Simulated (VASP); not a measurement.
A run of VASP 6.6.1 is set up as follows.

INCAR

```
  ALGO = Normal
  EDIFF = 1E-6
  ENCUT = 500
  GGA_COMPAT = F
  ISIF = 2
  ISMEAR = -1
  ISPIN = 2
  LASPH = T
  LCHARG = F
  LMAXMIX = 4
  LORBIT = 11
  LREAL = F
  LWAVE = F
  MAGMOM = 2 -2
  NBANDS = 24
  NELM = 200
  PREC = Accurate
  SIGMA = 0.05
```

File KPOINTS:

```
k-points
0
Gamma
  9 9 9
```

File POSCAR:

```
VRu
1.0
    2.9900000000      0.0000000000      0.0000000000
    0.0000000000      2.9900000000      0.0000000000
    0.0000000000      0.0000000000      2.9900000000
V Ru
1 1
Direct
    0.5000000000      0.5000000000      0.5000000000
    0.0000000000      0.0000000000      0.0000000000
```

Potentials or basis: VASP PAW LDA potentials, release 64 (V_sv, Ru_pv).

Launch:

```sh
$ cat potpaw_LDA.64/V_sv/POTCAR potpaw_LDA.64/Ru_pv/POTCAR > POTCAR
$ mpirun -np 1 vasp_std > vasp.out
```

Estimate the net moment.

0.01 μB per cell.

Predict the pressure.

-10.4 GPa.

Caveat: the cell stands under tension; an empty level that is flat over the whole mesh can mark a ghost state of the potentials, or a narrow d or f band; the moments typed at the start vanished in this run.

The LDA single point behind this (2 atoms in its input) took 33 s on one MPI rank of Intel Xeon 8481C. The machine was shared with other jobs, which can slow a run.
